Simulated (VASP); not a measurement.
Set up this calculation in VASP 6.6.1, as the native input.

| Item | Value |
| --- | --- |
| Task | single point |
| Functional | HSE06 |
| Potentials or basis | VASP PAW PBE potentials, release 64 (Si, Ge_d, H) |
| Cutoff | 410 eV |
| k mesh | 6 × 6 × 1 |
| Occupations | gaussian, width 0.01 eV |
| Spin | no spin polarisation |
| Dipole correction | yes |
| Grid for exact exchange (PRECFOCK) | Normal |
| Further INCAR settings | ALGO = Normal; EDIFF = 1e-06; NBANDS = 18 |
| Screening parameter | 0.2079 1/Å |

SiGeH2, a slab with vacuum:

```
Si Ge H
1.0
     3.95393    0.00000    0.00000
    -1.97696    3.42420    0.00000
     0.00000    0.00000   31.10520
Si Ge H
1 1 2
Direct
  0.33333 0.66667 0.33253
  0.66667 0.33333 0.30954
  0.33333 0.66667 0.38046
  0.66667 0.33333 0.26021
```

This cell differs from its parent crystal: strain +0.5%.

One way to write it, as run:

POSCAR

```
SiGeH2
1.0
    3.9539264251      0.0000000000      0.0000000000
   -1.9769632126      3.4242007288      0.0000000000
    0.0000000000      0.0000000000     31.1052000000
Si Ge H
1 1 2
Direct
    0.3333333333      0.6666666667      0.3325307670
    0.6666666667      0.3333333333      0.3095420420
    0.3333333333      0.6666666667      0.3804602063
    0.6666666667      0.3333333333      0.2602139209
```

INCAR.step1

```
  ALGO = Normal
  DIPOL = 0.5 0.5 0.321
  EDIFF = 1E-5
  ENCUT = 410
  GGA = PE
  GGA_COMPAT = F
  IDIPOL = 3
  ISIF = 2
  ISMEAR = 0
  LASPH = T
  LCHARG = F
  LDIPOL = T
  LREAL = F
  LWAVE = T
  NBANDS = 18
  NELM = 120
  NELMDL = -8
  PREC = Accurate
  SIGMA = 0.01
```

INCAR.step2

```
  ALGO = Normal
  DIPOL = 0.5 0.5 0.321
  EDIFF = 1E-6
  ENCUT = 410
  GGA = PE
  GGA_COMPAT = F
  HFSCREEN = 0.2079
  IDIPOL = 3
  ISIF = 2
  ISMEAR = 0
  ISTART = 1
  LASPH = T
  LCHARG = F
  LDIPOL = T
  LHFCALC = T
  LREAL = F
  LWAVE = F
  NBANDS = 18
  NELM = 120
  PREC = Accurate
  PRECFOCK = Normal
  SIGMA = 0.01
```

KPOINTS

```
k-points
0
Gamma
  6 6 1
```

Potentials or basis: VASP PAW PBE potentials, release 64 (Si, Ge_d, H).

Command:

```bash
$ cat potpaw_PBE.64/Si/POTCAR potpaw_PBE.64/Ge_d/POTCAR potpaw_PBE.64/H/POTCAR > POTCAR
$ cp INCAR.step1 INCAR
$ mpirun -np 1 vasp_std > vasp.out
$ cp INCAR.step2 INCAR
$ mpirun -np 1 vasp_std > vasp.out
```

It gave:

```
Largest force          : 0.050 eV/Å
Band gap on the k mesh : 2.63 eV, direct
```

Caveat: the cell differs from its parent crystal (strain +0.5%); the PAW data sets were made with another functional, which shifts forces and pressure a little.

It took 16 min on 1 thread of Intel(R) Xeon(R) Platinum 8375C CPU @ 2.90GHz (Ice Lake), with other jobs on the host, peak memory 0.59 GiB.
